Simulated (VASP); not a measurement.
Input of a VASP 6.6.1 run:

The input INCAR:

```
SYSTEM = CO
ALGO = Normal
EDIFF = 1E-6
ENCUT = 600
GGA = PE
GGA_COMPAT = .FALSE.
ISIF = 2
ISMEAR = 0
LASPH = .TRUE.
LCHARG = .FALSE.
LREAL = .FALSE.
LWAVE = .FALSE.
NBANDS = 18
NELM = 120
PREC = Accurate
SIGMA = 0.1
```

KPOINTS

```
k-points
0
G
  14 14 12
  0 0 0
```

POSCAR

```
CO
1.0
    3.1209159327      0.0000000000      0.0000000000
    0.0000000000      3.1209159327      0.0000000000
    0.0000000000      0.0000000000      3.7652165670
C O
2 2
Direct
    0.0000000000      0.5000000000      0.1931073190
    0.5000000000      0.0000000000      0.8068926810
    0.0000000000      0.0000000000      0.0000000000
    0.5000000000      0.5000000000      0.0000000000
```

Potentials or basis: VASP PAW PBE potentials, release 64 (C, O).

Launch:

```console
$ cat potpaw_PBE.64/C/POTCAR potpaw_PBE.64/O/POTCAR > POTCAR
$ mpirun -np 1 vasp_std > vasp.out
```

Q: Predict the largest force.

A: 0.010 eV/Å.

Q: Predict the pressure.

A: -0.3 GPa.

Forces in eV/Å, atoms in the order of the input:
```
C    0.000  0.000  0.010
C    0.000  0.000 -0.010
O    0.000  0.000  0.000
O    0.000  0.000  0.000
```

Time and hardware: a run of the PBE single point behind this (4 atoms in its input) took 89 s of wall time on one MPI rank of Intel Xeon Platinum 8488C (Sapphire Rapids). The host was shared, so the time is rough.
